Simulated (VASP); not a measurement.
# Si4O7 in VASP: single point with PBE

Aim: the single point of Si4O7 with PBE.

Program: VASP 6.6.1. These are calculated values, not measurements. Logs are shortened: lines on timing, memory, paths and dates and some standing lists are left out, and cuts for length are marked.

## Step 1: The cell of the first run

The cell holds a disordered packing, 22 atoms: a = 7.311 Å, b = 7.727 Å, c = 6.966 Å, α = 84.81°, β = 92.29°, γ = 95.63°.

## Step 2: Single point, PBE

Contents of INCAR:

```
ALGO = Normal
EDIFF = 1E-6
ENCUT = 1000
GGA = PE
GGA_COMPAT = False
ISIF = 2
ISMEAR = 0
ISYM = 0
LASPH = True
LCHARG = True
LELF = True
LREAL = Auto
LVHAR = True
LWAVE = False
NBANDS = 75
NELM = 120
PREC = Accurate
SIGMA = 0.1
```

Contents of KPOINTS:

```
Automatic mesh
0
Gamma
  2 2 2
  0.5 0.5 0.5
```

Contents of POSCAR:

```
Si4O7
1.0
    7.3002713700     -0.3651121556     -0.1357972010
   -0.3671170839      7.7114086634      0.3288982802
   -0.1332320006      0.3286299914      6.9565884194
Si O
8 14
Direct
    0.4396426789      0.1005022785      0.1983261489
    0.5093681859      0.1814888897      0.6158639404
    0.7078164929      0.6602320964      0.8892984787
    0.2933825260      0.2693865621      0.8244475792
    1.0277520818      0.5345698844      0.6473231097
    0.1672152765      0.7685277870      0.3452935755
    0.7481661746     -0.0139745173      0.9202431614
    0.9105071547      0.5912774565      0.2628985520
    0.1985921169      0.6760134771      0.5661584749
    0.3044023542      0.0959905322      0.6996974398
    0.7439598513      0.5544564307      0.1097517807
    0.5146536670      0.2065957975      0.3824411133
    0.1316940254      0.6066559170      0.1979134966
    0.1142700982      0.3737484982      0.7764565825
    0.8936954208      0.6254234777      0.7781367054
    0.6070651295      0.0436066836      0.0796801085
    0.3105262316      0.2221887272      0.0568351348
    0.9419307764      0.7979862012      0.3295760903
    0.4912068262      0.3637297870      0.7276385108
    0.3184553519      0.9243716962      0.2852975453
    0.8989740813      0.4603690558      0.4641251097
    0.6794663328      0.0761977054      0.7050295079
```

Potentials or basis: VASP PAW PBE potentials, release 64 (Si, O_h).

Started as:

```sh
> cat potpaw_PBE.64/Si/POTCAR potpaw_PBE.64/O_h/POTCAR > POTCAR
> mpirun -np 1 vasp_std > vasp.out
```

OUTCAR:

```text
EDIFF = 1E-6
   ENCUT = 1000
   GGA = PE
   ISIF = 2
   ISMEAR = 0
   ISYM = 0
   LASPH = True
   LREAL = Auto
   NELM = 120
   PREC = Accurate

 ion  position               nearest neighbor table
   1  0.440  0.101  0.198-  16 1.62  20 1.63  12 1.63  17 1.64   4 3.01   2 3.04
   2  0.509  0.181  0.616-  12 1.62  22 1.62  10 1.68  19 1.69   4 2.37   1 3.04   7 3.08
   3  0.708  0.660  0.889-  15 1.65  11 1.70   7 2.53   8 2.97
   4  0.293  0.269  0.824-  14 1.61  17 1.63  10 1.67  19 1.69   2 2.37   1 3.01   5 3.10
   5  0.028  0.535  0.647-  15 1.61  14 1.63   9 1.66  21 1.67   8 2.79   6 2.80   4 3.10
   6  0.167  0.769  0.345-  20 1.59   9 1.65  18 1.68  13 1.68   8 2.30   5 2.80
   7  0.748  0.986  0.920-  16 1.66  22 1.67   3 2.53   2 3.08
   8  0.911  0.591  0.263-  11 1.61  21 1.65  13 1.69  18 1.70   6 2.30   5 2.79   3 2.97
   9  0.199  0.676  0.566-   6 1.65   5 1.66
  10  0.304  0.096  0.700-   4 1.67   2 1.68
  11  0.744  0.554  0.110-   8 1.61   3 1.70
  12  0.515  0.207  0.382-   2 1.62   1 1.63
  13  0.132  0.607  0.198-   6 1.68   8 1.69
  14  0.114  0.374  0.776-   4 1.61   5 1.63
  15  0.894  0.625  0.778-   5 1.61   3 1.65
  16  0.607  0.044  0.080-   1 1.62   7 1.66
  17  0.311  0.222  0.057-   4 1.63   1 1.64
  18  0.942  0.798  0.330-   6 1.68   8 1.70
  19  0.491  0.364  0.728-   2 1.69   4 1.69
  20  0.318  0.924  0.285-   6 1.59   1 1.63
  21  0.899  0.460  0.464-   8 1.65   5 1.67
  22  0.679  0.076  0.705-   2 1.62   7 1.67

IMPORTANT INFORMATION: All symmetrisations will be switched off!
NOSYMM: (Re-)initialisation of all symmetry stuff for point group C_1.

----------------------------------------------------------------------------------------

                                     Primitive cell

  volume of cell :     389.7951

  direct lattice vectors                    reciprocal lattice vectors
     7.300271370 -0.365112156 -0.135797201     0.137346540  0.006439441  0.002326250
    -0.367117084  7.711408663  0.328898280     0.006401589  0.130239936 -0.006029946
    -0.133232001  0.328629991  6.956588419     0.002378437 -0.006031869  0.144079120

  length of vectors
     7.310657278  7.727145178  6.965620638     0.137517090  0.130536514  0.144224940

  position of ions in fractional coordinates (direct lattice)
     0.439642679  0.100502279  0.198326149
     0.509368186  0.181488890  0.615863940
     0.707816493  0.660232096  0.889298479
     0.293382526  0.269386562  0.824447579
     0.027752082  0.534569884  0.647323110
     0.167215277  0.768527787  0.345293576
[... 14 lines left out ...]
     0.898974081  0.460369056  0.464125110
     0.679466333  0.076197705  0.705029508

[... 81 lines left out ...]
   ISIF   =      2    stress and relaxation
   ISYM   =      0    0-nonsym 1-usesym 2-fastsym
   POTIM  = 0.5000    time-step for ionic-motion
   TEBEG  =    0.0;   TEEND  =   0.0 temperature during run
   PSTRESS=    0.0 pullay stress
   NELECT =     116.0000    total number of electrons
   NUPDOWN=      -1.0000    fix difference up-down
   EMIN   =  10.00;   EMAX   =-10.00  energy-range for DOS
   EFERMI =   0.00;   METHOD = LEGACY
   ISMEAR =     0;   SIGMA  =   0.10  broadening in eV -4-tet -1-fermi 0-gaus
   EFERMI_NEDOS =   21; number of points for ismear=-14 and -15
   IALGO  =     38    algorithm
   IMIX   =      4    mixing-type and parameters
     AMIX     =   0.40;   BMIX     =  1.00
     AMIX_MAG =   1.60;   BMIX_MAG =  1.00
  volume/ion in A,a.u.               =      17.72       119.57
  Fermi-wavevector in a.u.,A,eV,Ry     =   1.092988  2.065448 16.253827  1.194623
  Thomas-Fermi vector in A             =   2.229264
   LORBIT       =      0    0 simple, 1 ext, 2 COOP (PROOUT), +10 PAW based schemes
   GGA     = PE    functional components
   LHFCALC =     F    Hartree Fock is set to
   AEXX    =    0.0000 exact exchange contribution
   IVDW    =     0    specifies the selected vdW correction
   LEPSILON=     F    determine dielectric tensor
   LRPA    =     F    only Hartree local field effects (RPA)
 non-spin polarized calculation
 Gauss-broadening in eV      SIGMA  =   0.10
  energy-cutoff  :     1000.00
  volume of cell :      389.80
 maximum number of plane-waves:     27996
 NGX is ok and might be reduce to    80

 number of electron     115.9999999 magnetization

 Free energy of the ion-electron system (eV)
  ---------------------------------------------------
  ext. energy  EPLUGINS =         0.00000000
  ---------------------------------------------------
  free energy    TOTEN  =      -165.31997467 eV

  energy without entropy =     -165.31997467  energy(sigma->0) =     -165.31997467

 E-fermi :   1.7619     XC(G=0):  -7.5789

 val. band max:        1.2521403269   @ k =   0.2500  -0.2500   0.2500
 cond. band min:       3.4080689790   @ k =  -0.2500   0.2500   0.2500
 fundamental gap:      2.1559286521
 Fermi energy:         1.7618602690

 k-point     1 :       0.2500    0.2500    0.2500
  band No.  band energies     occupation
      1     -20.1629      2.00000
      2     -19.9257      2.00000
      3     -19.6009      2.00000
      4     -19.2366      2.00000
      5     -18.9466      2.00000
      6     -18.8011      2.00000
[... 281 lines left out ...]
     69       8.1198      0.00000
     70       8.2552      0.00000
 [bands above 70 left out]

------------------------ aborting loop because EDIFF is reached ----------------------------------------

  FORCE on cell =-STRESS in cart. coord.  units (eV):
  Direction    XX          YY          ZZ          XY          YZ          ZX
  --------------------------------------------------------------------------------------
  -------------------------------------------------------------------------------------
  Total        0.3159685      0.5607375      0.3760458      0.0534121      0.2470222      0.1181889
  in kB        1.2987271      2.3048030      1.5456633      0.2195402      1.0153367      0.4857926
  external PRESSURE =       1.7163978 kB  Pullay stress =       0.0000000 kB

 VOLUME and BASIS-vectors are now :
 -----------------------------------------------------------------------------
  energy-cutoff  :     1000.00
  volume of cell :      389.80
      direct lattice vectors                 reciprocal lattice vectors
     7.300271370 -0.365112156 -0.135797201     0.137346540  0.006439441  0.002326250
    -0.367117084  7.711408663  0.328898280     0.006401589  0.130239936 -0.006029946
    -0.133232001  0.328629991  6.956588419     0.002378437 -0.006031869  0.144079120

 POSITION                                       TOTAL-FORCE (eV/Angst)
 -----------------------------------------------------------------------------------
      3.14619      0.67967      1.35303         0.004595     -0.011017      0.017083
      3.56985      1.41595      4.27483         0.001806     -0.007122      0.009601
      4.80639      5.12514      6.30751        -0.023652      0.002559      0.005482
      1.93303      2.24117      5.78410        -0.017430      0.017030      0.010198
     -0.07990      4.32488      4.67521        -0.000811      0.005761     -0.011895
      0.89257      5.97885      2.63213        -0.020036     -0.000148      0.006355
[... 14 lines left out ...]
      6.33191      3.37439      3.25806        -0.009329     -0.016392     -0.004612
      4.83838      0.57120      4.83739         0.017193      0.008320     -0.015590
 -----------------------------------------------------------------------------------
    total drift:                               -0.020570     -0.017538      0.021940

  FREE ENERGIE OF THE ION-ELECTRON SYSTEM (eV)
  ---------------------------------------------------
  free  energy   TOTEN  =      -165.3199746711 eV

  energy  without entropy=     -165.3199746711  energy(sigma->0) =     -165.31997467
```

stdout:

```text
POSCAR found type information on POSCAR SiO
 POSCAR found :  2 types and      22 ions
 scaLAPACK will be used
 LDA part: xc-table for (Slater+PW92), standard interpolation
 POSCAR, INCAR and KPOINTS ok, starting setup
 FFT: planning ... GRIDC
 FFT: planning ... GRID_SOFT
 FFT: planning ... GRID
 WAVECAR not read
 entering main loop
```

Wall time 7.5 min (1 thread of Intel Xeon Platinum 8259CL at 2.50GHz (Skylake/Cascade Lake), shared host); peak memory 0.92 GiB.

What came out:

```yaml
Free_energy: -165.3200 eV
Pressure: 0.2 GPa
Largest_force: 0.048 eV/Å
Band_gap_on_the_k_mesh: 2.16 eV
```

Forces in eV/Å, atoms in the order of the input:
```
Si   0.005 -0.011  0.017
Si   0.002 -0.007  0.010
Si  -0.024  0.003  0.005
Si  -0.017  0.017  0.010
Si  -0.001  0.006 -0.012
Si  -0.020  0.000  0.006
Si   0.014 -0.013  0.009
Si  -0.027 -0.005 -0.014
O    0.021  0.006  0.006
O   -0.020 -0.025 -0.009
O    0.007 -0.001  0.007
O    0.011  0.006 -0.019
O    0.030 -0.023 -0.030
O    0.002 -0.016  0.004
O    0.009 -0.007  0.008
O    0.005  0.005  0.007
O   -0.005  0.005  0.005
O   -0.023  0.037  0.008
O    0.016  0.035  0.007
O    0.007 -0.003 -0.007
O   -0.009 -0.016 -0.005
O    0.017  0.008 -0.016
```

Stress tensor (GPa, compression positive):
```
0.13 0.02 0.05
0.02 0.23 0.10
0.05 0.10 0.15
```
